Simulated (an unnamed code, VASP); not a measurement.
# FeCo3: VASP beside the unnamed code

File INCAR:

```
SYSTEM = FeCo3
PREC = Accurate
ENCUT = 520
EDIFF = 1E-7
ISMEAR = 0
SIGMA = 0.1
LREAL = .FALSE.
LASPH = .TRUE.
NELM = 150
ALGO = Normal
ISIF = 2
LWAVE = .FALSE.
LCHARG = .FALSE.
ISPIN = 2
MAGMOM = 2.62 1.76 1.76 1.72
LORBIT = 11
LMAXMIX = 4
GGA = PS
NBANDS = 30
```

KPOINTS

```
regular mesh
0
G
  4 4 4
  0 0 0
```

File POSCAR:

```
FeCo3
1.0
    3.5721540735     -0.0275255438     -0.0181245131
   -0.0275255438      3.5689489459     -0.0232513138
   -0.0181245131     -0.0232513138      3.5075469810
Fe Co
1 3
Direct
    0.0260725471      0.0326027914     -0.0477834004
    0.4579454134      0.4883795985     -0.0513251958
    0.5097400828     -0.0474838799      0.5185504739
    0.0107045508      0.4478103975      0.4990532067
```

Input for the unnamed code:

```yaml
crystal:
  lattice:
    - [3.5721540735, -0.0275255438, -0.0181245131]
    - [-0.0275255438, 3.5689489459, -0.0232513138]
    - [-0.0181245131, -0.0232513138, 3.507546981]
  atoms:
    - { symbol: Fe, position: [0.0260725471, 0.0326027914, -0.0477834004], spin: 2.62 }
    - { symbol: Co, position: [0.4579454134, 0.4883795985, -0.0513251958], spin: 1.76 }
    - { symbol: Co, position: [0.5097400828, -0.0474838799, 0.5185504739], spin: 1.76 }
    - { symbol: Co, position: [0.0107045508, 0.4478103975, 0.4990532067], spin: 1.72 }
basis:
  ecutwfc: 420
kpoints:
  mp_grid: { grid: [4, 4, 4] }
hamiltonian:
  xc: pbesol
scf:
  occupations: { method: gaussian, width: 0.1 }
output:
  forces: true
  stress: true
  eigenvalues: true
  populations: true
magnetization:
  spin_polarized: true
```

Change from the starting cell: kmesh displaced: [4, 4, 4] Gamma-centred.

Alike in both runs: task single point; functional PBEsol; k mesh 4 × 4 × 4; occupations gaussian, width 0.1 eV; collinear spin.

|  | VASP | unnamed code |
| --- | --- | --- |
| version | VASP 6.6.1 | unnamed code |
| potentials or method | VASP PAW PBE potentials, release 64 (Fe, Co), cutoff 520 eV | scalar-relativistic, plane waves, PAW |
| valence electrons in the cell | 35 | 67 |

```csv
,VASP,unnamed code,unnamed code less VASP
gap on the k mesh at the Fermi level (eV),none,none,-
pressure (GPa),1.0,1.3,+0.29
"traceless stress, the component that is largest in VASP (GPa)",4.46,4.54,+0.079
rms of the force components (eV/Å),1.445,1.470,+0.0252
net moment per atom (μB),1.85,1.84,-0.008
size of the moment on the site where the two differ most (μB),2.51,2.45,-0.059
```

VASP's potentials were made for PBE, not for PBEsol. Site moments also hang on the region over which each program counts them. Atom by atom the forces differ by 0.027 eV/Å (rms over components). A gap of «none» marks a metal or a gap that the smearing closes. The functional is the same, so the differences come from potentials, cutoffs and numerics. VASP's potentials hold 35 valence electrons a cell and the unnamed code's 67, so a difference there can come from the potentials and not from the codes.

The k mesh is coarse, so the values compare programs but aren't converged.

Run times:

- unnamed code: 15 s of wall time on 1 thread of an Intel Xeon 6975P-C (Granite Rapids), started by `dft run input.yaml --threads 1 --pin off --max-ram 2560MiB --backend cpu --events-out ev --progress --plain --runs-dir out`.

Each time is that of a single run on a shared host, so it is rough. A time includes anything else that the run computed. The unnamed code was a development build. These times show the scale of the cost.
